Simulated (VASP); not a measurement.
Wanted: the native input for a VASP 6.6.1 run.

| Quantity | Value |
| --- | --- |
| Task | single point |
| Functional | PBE |
| Potentials or basis | VASP PAW PBE potentials, release 64 (Ga_d, N) |
| Cutoff | 520 eV |
| k mesh | 10 × 10 × 2 |
| Occupations | gaussian, width 0.05 eV |
| Spin | no spin polarisation |
| Dipole correction | no |
| Further INCAR settings | ALGO = Normal; EDIFF = 1e-07; NBANDS = 66 |

The structure of GaN lies in POSCAR:

```
GaN
1.0
    2.2535006075     -2.2535006075      0.0000000000
    2.2535006075      0.0000000000     -2.2535006075
   12.0188201400      7.5115935750      7.5115935750
Ga N
6 6
Direct
    0.6250201400      0.6250201400      0.0624666667
   -0.5972298600     -0.5972298600      0.8958000000
    0.1805701400      0.1805701400      0.2291333333
    0.2916701400      0.2916701400      0.5624666667
   -0.2638798600     -0.2638798600      0.3958000000
   -0.1527798600     -0.1527798600      0.7291333333
    0.3750076400      0.3750076400      0.4374666667
    0.8194576400      0.8194576400      0.2708000000
   -0.0694423600     -0.0694423600      0.6041333333
    0.0416576400      0.0416576400      0.9374666667
   -0.5138923600     -0.5138923600      0.7708000000
    0.2639076400      0.2639076400      0.1041333333
```

These files were run (other wordings do the same):

INCAR

```
SYSTEM = GaN
ALGO = Normal
EDIFF = 1E-7
ENCUT = 520
GGA = PE
ISIF = 2
ISMEAR = 0
LASPH = .True.
LCHARG = .False.
LREAL = .False.
LWAVE = .False.
NBANDS = 66
NELM = 100
PREC = Accurate
SIGMA = 0.05
```

KPOINTS

```
k-points
0
Gamma
  10 10 2
  0 0 0
```

Potentials or basis: VASP PAW PBE potentials, release 64 (Ga_d, N).

The run is started by

```console
$ cat potpaw_PBE.64/Ga_d/POTCAR potpaw_PBE.64/N/POTCAR > POTCAR
$ mpirun -np 1 vasp_std > vasp.out
```

It gave:

| Item | Value |
| --- | --- |
| Pressure | 3.5 GPa |
| Largest force | 0.844 eV/Å |
| Band gap on the k mesh | 1.35 eV, direct |

Run time: 8.9 min on 1 thread of AMD EPYC 9R45 96-Core Processor (Zen 5), with other jobs on the host, peak memory 0.46 GiB.
